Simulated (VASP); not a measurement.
# NaTlS2 (P-4m2) in VASP: single point with HSE06

Aim: the single point of NaTlS2 with HSE06.

All numbers are computed with VASP 6.6.1; they aren't measurements. Logs are shortened: lines on timing, memory, paths and dates and some standing lists are left out, and cuts for length are marked.

### 1 The cell of the first run

The structure is tetragonal, space group P-4m2 (No. 115). Conventional cell: a = 4.104 Å, b = 4.104 Å, c = 6.639 Å, α = 90.00°, β = 90.00°, γ = 90.00°. Within 3.6 Å of Na (site symmetry -4m2) lie 4 S at 2.73 Å. Within 3.4 Å of S (site symmetry 2mm) lie 2 Tl at 2.55 Å and 2 Na at 2.73 Å. Within 3.4 Å of Tl (site symmetry -4m2) lie 4 S at 2.55 Å.

### 2 Single point, HSE06

POSCAR reads:

```
NaTlS2
1.0
    4.1044901738      0.0000000000      0.0000000000
    0.0000000000      4.1044901738      0.0000000000
    0.0000000000      0.0000000000      6.6389352781
Na S Tl
1 2 1
Direct
    0.0000000000      0.0000000000      0.0000000000
    0.0000000000      0.5000000000      0.2708669250
    0.5000000000      0.0000000000      0.7291330750
    0.5000000000      0.5000000000      0.5000000000
```

INCAR.step1 reads:

```
PREC     = Accurate       # precision mode
ENCUT    = 520            # plane-wave cutoff, eV
EDIFF    = 1E-5           # SCF threshold, eV
ISMEAR   = 0              # smearing method
SIGMA    = 0.01           # smearing width, eV
LREAL    = F              # projectors in reciprocal space
LASPH    = T              # aspherical terms in the spheres
NELM     = 100            # most SCF steps
ALGO     = Normal         # electronic algorithm
ISIF     = 2              # what is computed and relaxed
LWAVE    = T              # write WAVECAR
LCHARG   = F              # write CHGCAR
GGA      = PE             # functional
NBANDS   = 24             # bands
KPAR     = 2
```

INCAR.step2 reads:

```
PREC     = Accurate       # precision mode
ENCUT    = 520            # plane-wave cutoff, eV
EDIFF    = 1E-6           # SCF threshold, eV
ISMEAR   = 0              # smearing method
SIGMA    = 0.01           # smearing width, eV
LREAL    = F              # projectors in reciprocal space
LASPH    = T              # aspherical terms in the spheres
NELM     = 100            # most SCF steps
ALGO     = Normal         # electronic algorithm
ISIF     = 2              # what is computed and relaxed
LWAVE    = F              # write WAVECAR
LCHARG   = F              # write CHGCAR
GGA      = PE             # functional
LHFCALC  = T              # exact exchange
HFSCREEN = 0.2079         # screening, 1/A
PRECFOCK = Normal       
ISTART   = 1            
NBANDS   = 24             # bands
KPAR     = 2
```

KPOINTS reads:

```
regular mesh
0
Gamma
  4 4 4
```

Potentials or basis: VASP PAW PBE potentials, release 64 (Na_pv, S, Tl_d).

The run is started by

```
$ cat potpaw_PBE.64/Na_pv/POTCAR potpaw_PBE.64/S/POTCAR potpaw_PBE.64/Tl_d/POTCAR > POTCAR
$ cp INCAR.step1 INCAR
$ mpirun -np 2 vasp_std > vasp.out
$ cp INCAR.step2 INCAR
$ mpirun -np 2 vasp_std > vasp.out
```

OUTCAR:

```text
PREC = Accurate
   ENCUT = 520
   EDIFF = 1E-6
   ISMEAR = 0
   LREAL = F
   LASPH = T
   NELM = 100
   ISIF = 2
   GGA = PE
   LHFCALC = T
   HFSCREEN = 0.2079
   PRECFOCK = Normal
   ISTART = 1

 ion  position               nearest neighbor table
   1  0.000  0.000  0.000-   2 2.73   3 2.73   2 2.73   3 2.73
   2  0.000  0.500  0.271-   4 2.55   4 2.55   1 2.73   1 2.73
   3  0.500  0.000  0.729-   4 2.55   4 2.55   1 2.73   1 2.73
   4  0.500  0.500  0.500-   2 2.55   3 2.55   3 2.55   2 2.55

  LATTYP: Found a simple tetragonal cell.
 ALAT       =     4.1044901738
 C/A-ratio  =     1.6174810992

  Lattice vectors:

 A1 = (   4.1044901738,   0.0000000000,   0.0000000000)
 A2 = (   0.0000000000,   4.1044901738,   0.0000000000)
 A3 = (   0.0000000000,   0.0000000000,   6.6389352781)

Analysis of symmetry for initial positions (statically):
=====================================================================
 Subroutine PRICEL returns:
 Original cell was already a primitive cell.

 Routine SETGRP: Setting up the symmetry group for a
 simple tetragonal supercell.

 Subroutine GETGRP returns: Found  8 space group operations
 (whereof  8 operations were pure point group operations)
 out of a pool of 16 trial point group operations.

The static configuration has the point symmetry D_2d.

Analysis of symmetry for dynamics (positions and initial velocities):
=====================================================================
 Subroutine PRICEL returns:
 Original cell was already a primitive cell.

 Routine SETGRP: Setting up the symmetry group for a
 simple tetragonal supercell.

 Subroutine GETGRP returns: Found  8 space group operations
 (whereof  8 operations were pure point group operations)
 out of a pool of 16 trial point group operations.

The dynamic configuration has the point symmetry D_2d.

 Subroutine INISYM returns: Found  8 space group operations
 (whereof  8 operations are pure point group operations),
 and found     1 'primitive' translations

----------------------------------------------------------------------------------------

                                     Primitive cell

  volume of cell :     111.8451

  direct lattice vectors                    reciprocal lattice vectors
     4.104490174  0.000000000  0.000000000     0.243635618  0.000000000  0.000000000
     0.000000000  4.104490174  0.000000000     0.000000000  0.243635618  0.000000000
     0.000000000  0.000000000  6.638935278     0.000000000  0.000000000  0.150626563

  length of vectors
     4.104490174  4.104490174  6.638935278     0.243635618  0.243635618  0.150626563

  position of ions in fractional coordinates (direct lattice)
     0.000000000  0.000000000  0.000000000
     0.000000000  0.500000000  0.270866925
     0.500000000  0.000000000  0.729133075
     0.500000000  0.500000000  0.500000000

  ion indices of the primitive-cell ions
   primitive index   ion index
                 1           1
                 2           2
                 3           3
                 4           4

----------------------------------------------------------------------------------------

 KPOINTS: regular mesh

Automatic generation of k-mesh.
 Grid dimensions read from file:
 generate k-points for:    4    4    4

 Generating k-lattice:

  Cartesian coordinates                     Fractional coordinates (reciprocal lattice)
     0.060908904  0.000000000  0.000000000     0.250000000  0.000000000  0.000000000
     0.000000000  0.060908904  0.000000000     0.000000000  0.250000000  0.000000000
     0.000000000  0.000000000  0.037656641     0.000000000  0.000000000  0.250000000

  Length of vectors
     0.060908904  0.060908904  0.037656641

  Shift w.r.t. Gamma in fractional coordinates (k-lattice)
     0.000000000  0.000000000  0.000000000

 Subroutine IBZKPT returns following result:
 ===========================================

 Found     18 irreducible k-points:

 Following reciprocal coordinates:
            Coordinates               Weight
  0.000000  0.000000  0.000000      1.000000
  0.250000  0.000000  0.000000      4.000000
  0.500000  0.000000  0.000000      2.000000
  0.250000  0.250000  0.000000      4.000000
  0.500000  0.250000  0.000000      4.000000
  0.500000  0.500000  0.000000      1.000000
[... 10 lines left out ...]
  0.500000  0.250000  0.500000      4.000000
  0.500000  0.500000  0.500000      1.000000
   k-points           NKPTS =     18   k-points in BZ     NKDIM =     64   number of bands    NBANDS=     24
   number of dos      NEDOS =    301   number of ions     NIONS =      4
   total plane-waves  NPLWV =  51200
   dimension x,y,z NGX =    32 NGY =   32 NGZ =   50
   dimension x,y,z NGXF=    64 NGYF=   64 NGZF=  100
   ions per type =               1   2   1
   NGX,Y,Z   is equivalent  to a cutoff of  12.96, 12.96, 12.52 a.u.
   NGXF,Y,Z  is equivalent  to a cutoff of  25.92, 25.92, 25.04 a.u.
 SYSTEM =  unknown system
   PREC   = accura    normal or accurate (medium, high low for compatibility)
   ISTART =      1    job   : 0-new  1-cont  2-samecut
   ICHARG =      0    charge: 1-file 2-atom 10-const
   ISPIN  =      1    spin polarized calculation?
   LNONCOLLINEAR =      F non collinear calculations
   LSORBIT =      F    spin-orbit coupling
   LASPH  =      T    aspherical Exc in radial PAW
   ENCUT  =  520.0 eV  38.22 Ry    6.18 a.u.   7.63  7.63 12.34*2*pi/ulx,y,z
   NELM   =    100;   NELMIN=  2; NELMDL=  0     # of ELM steps
   EDIFF  = 0.1E-05   stopping-criterion for ELM
   LREAL  =      F    real-space projection
   EDIFFG = 0.1E-04   stopping-criterion for IOM
   NSW    =      0    number of steps for IOM
   IBRION =     -1    ionic relax: 0-MD 1-quasi-New 2-CG
   NFREE  =      0    steps in history (QN), initial steepest desc. (CG)
   ISIF   =      2    stress and relaxation
   ISYM   =      3    0-nonsym 1-usesym 2-fastsym
   POTIM  = 0.5000    time-step for ionic-motion
   TEBEG  =    0.0;   TEEND  =   0.0 temperature during run
   PSTRESS=    0.0 pullay stress
   NELECT =      32.0000    total number of electrons
   NUPDOWN=      -1.0000    fix difference up-down
   EMIN   =  10.00;   EMAX   =-10.00  energy-range for DOS
   EFERMI =   0.00;   METHOD = LEGACY
   ISMEAR =     0;   SIGMA  =   0.01  broadening in eV -4-tet -1-fermi 0-gaus
   EFERMI_NEDOS =   21; number of points for ismear=-14 and -15
   IALGO  =     38    algorithm
   IMIX   =      1    mixing-type and parameters
     AMIX     =   0.40;   BMIX     =  1.00
     AMIX_MAG =   1.60;   BMIX_MAG =  1.00
  volume/ion in A,a.u.               =      27.96       188.69
  Fermi-wavevector in a.u.,A,eV,Ry     =   1.078746  2.038534 15.833004  1.163693
  Thomas-Fermi vector in A             =   2.214693
   LORBIT       =      0    0 simple, 1 ext, 2 COOP (PROOUT), +10 PAW based schemes
   GGA     = PE    functional components
   LHFCALC =     T    Hartree Fock is set to
   PRECFOCK=normal    Normal, Fast or Accurate (Low or Medium for compatibility)
   ENCUT4O =  -1.0   cutoff for four orbital integrals eV
   NKREDX  =     1    reduce k-point grid by
   NKREDY  =     1    reduce k-point grid by
   NKREDZ  =     1    reduce k-point grid by
   AEXX    =    0.2500 exact exchange contribution
   HFSCREEN=    0.2079 screening length (either q_TF or 0.3 A-1)
   HFSCREENC=   0.2079 screening length for correlation (either q_TF or 0.3 A-1)
   ENCUTFOCK=  -1.0 apply spherical cutoff to Coloumb kernel
   IVDW    =     0    specifies the selected vdW correction
   LEPSILON=     F    determine dielectric tensor
   LRPA    =     F    only Hartree local field effects (RPA)
 non-spin polarized calculation
 Gauss-broadening in eV      SIGMA  =   0.01
  energy-cutoff  :      520.00
  volume of cell :      111.85
 maximum number of plane-waves:      3033
 NGX is ok and might be reduce to    32

 number of electron      32.0000002 magnetization

 Free energy of the ion-electron system (eV)
  ---------------------------------------------------
  ext. energy  EPLUGINS =         0.00000000
  ---------------------------------------------------
  free energy    TOTEN  =       -16.75648440 eV

  energy without entropy =      -16.75648440  energy(sigma->0) =      -16.75648440

 E-fermi :   0.8504     XC(G=0):  -6.7417

 val. band max:        0.7652893347   @ k =   0.0000   0.0000   0.0000
 cond. band min:       2.4669437255   @ k =   0.0000   0.0000   0.0000
 fundamental gap:      1.7016543908
 Fermi energy:         0.8503945073

 k-point     1 :       0.0000    0.0000    0.0000
  band No.  band energies     occupation
      1     -23.7258      2.00000
      2     -23.7258      2.00000
      3     -23.6843      2.00000
      4     -12.3337      2.00000
      5     -12.2922      2.00000
      6     -11.0041      2.00000
[... 16 lines left out ...]
     23       9.8345      0.00000
     24      12.0150      0.00000

 k-point     2 :       0.2500    0.0000    0.0000
  band No.  band energies     occupation
      1     -23.7306      2.00000
      2     -23.7255      2.00000
      3     -23.6834      2.00000
      4     -12.3077      2.00000
      5     -12.2600      2.00000
      6     -10.9990      2.00000
[... 16 lines left out ...]
     23       9.6162      0.00000
     24      12.1444      0.00000

 k-point     3 :       0.5000    0.0000    0.0000
  band No.  band energies     occupation
      1     -23.7354      2.00000
      2     -23.7252      2.00000
      3     -23.6824      2.00000
      4     -12.3220      2.00000
      5     -12.2102      2.00000
      6     -10.9937      2.00000
[... 16 lines left out ...]
     23       9.5804      0.00000
     24      11.4263      0.00000
[... 352 lines left out ...]
 k-point    17 :       0.5000    0.2500    0.5000
  band No.  band energies     occupation
      1     -23.7350      2.00000
      2     -23.7299      2.00000
      3     -23.6815      2.00000
      4     -12.2866      2.00000
      5     -12.2198      2.00000
      6     -10.9262      2.00000
[... 16 lines left out ...]
     23      10.7078      0.00000
     24      11.0315      0.00000

 k-point    18 :       0.5000    0.5000    0.5000
  band No.  band energies     occupation
      1     -23.7346      2.00000
      2     -23.7346      2.00000
      3     -23.6805      2.00000
      4     -12.2472      2.00000
      5     -12.2472      2.00000
      6     -10.8307      2.00000
[... 16 lines left out ...]
     23      10.0384      0.00000
     24      10.4486      0.00000

------------------------ aborting loop because EDIFF is reached ----------------------------------------

  FORCE on cell =-STRESS in cart. coord.  units (eV):
  Direction    XX          YY          ZZ          XY          YZ          ZX
  --------------------------------------------------------------------------------------
  -------------------------------------------------------------------------------------
  Total       -0.1837449     -0.1837449     -0.3241551      0.0000000      0.0000000      0.0000000
  in kB       -2.6321396     -2.6321396     -4.6435124      0.0000000      0.0000000      0.0000000
  external PRESSURE =      -3.3025972 kB  Pullay stress =       0.0000000 kB

 VOLUME and BASIS-vectors are now :
 -----------------------------------------------------------------------------
  energy-cutoff  :      520.00
  volume of cell :      111.85
      direct lattice vectors                 reciprocal lattice vectors
     4.104490174  0.000000000  0.000000000     0.243635618  0.000000000  0.000000000
     0.000000000  4.104490174  0.000000000     0.000000000  0.243635618  0.000000000
     0.000000000  0.000000000  6.638935278     0.000000000  0.000000000  0.150626563

 POSITION                                       TOTAL-FORCE (eV/Angst)
 -----------------------------------------------------------------------------------
      0.00000      0.00000      0.00000        -0.000000      0.000000      0.000000
      0.00000      2.05225      1.79827        -0.000000     -0.000000      0.180154
      2.05225      0.00000      4.84067        -0.000000     -0.000000     -0.180154
      2.05225      2.05225      3.31947         0.000000     -0.000000      0.000000
 -----------------------------------------------------------------------------------
    total drift:                                0.000010      0.000040     -0.000004

  FREE ENERGIE OF THE ION-ELECTRON SYSTEM (eV)
  ---------------------------------------------------
  free  energy   TOTEN  =       -16.7564844016 eV

  energy  without entropy=      -16.7564844016  energy(sigma->0) =      -16.75648440
```

It took 26 min on 2 MPI ranks of Intel Xeon Platinum 8488C (Sapphire Rapids), shared host; peak memory 0.37 GiB.

Results:

| Item | Value |
| --- | --- |
| Free energy | -16.7565 eV |
| Pressure | -0.3 GPa |
| Largest force | 0.180 eV/Å |
| Band gap on the k mesh | 1.70 eV |

Forces on the atoms (eV/Å):
```
Na   0.000  0.000  0.000
S    0.000  0.000  0.180
S    0.000  0.000 -0.180
Tl   0.000  0.000  0.000
```

Stress tensor (GPa, compression positive):
```
-0.26  0.00  0.00
 0.00 -0.26  0.00
 0.00  0.00 -0.46
```

Levels at points of the mesh, in eV from the valence-band top:
```
           k point  band 14  band 15  band 16  band 17  band 18  band 19
(0.00, 0.00, 0.00)    -0.35     0.00     0.00     1.70     4.56     6.54
(0.50, 0.00, 0.00)    -1.34    -0.83    -0.15     3.22     6.96     6.99
(0.50, 0.50, 0.00)    -1.70    -1.70    -1.04     3.44     5.00     5.00
(0.00, 0.00, 0.50)    -1.23    -0.12    -0.12     2.86     4.56     7.00
(0.50, 0.00, 0.50)    -0.82    -0.75    -0.15     2.46     6.15     7.41
(0.50, 0.50, 0.50)    -1.78    -1.43    -1.39     4.23     5.99     5.99
```

Caveat: the PAW data sets were made with another functional, which shifts forces and pressure a little; spin-orbit coupling is left out, which moves the levels of the heavy elements.
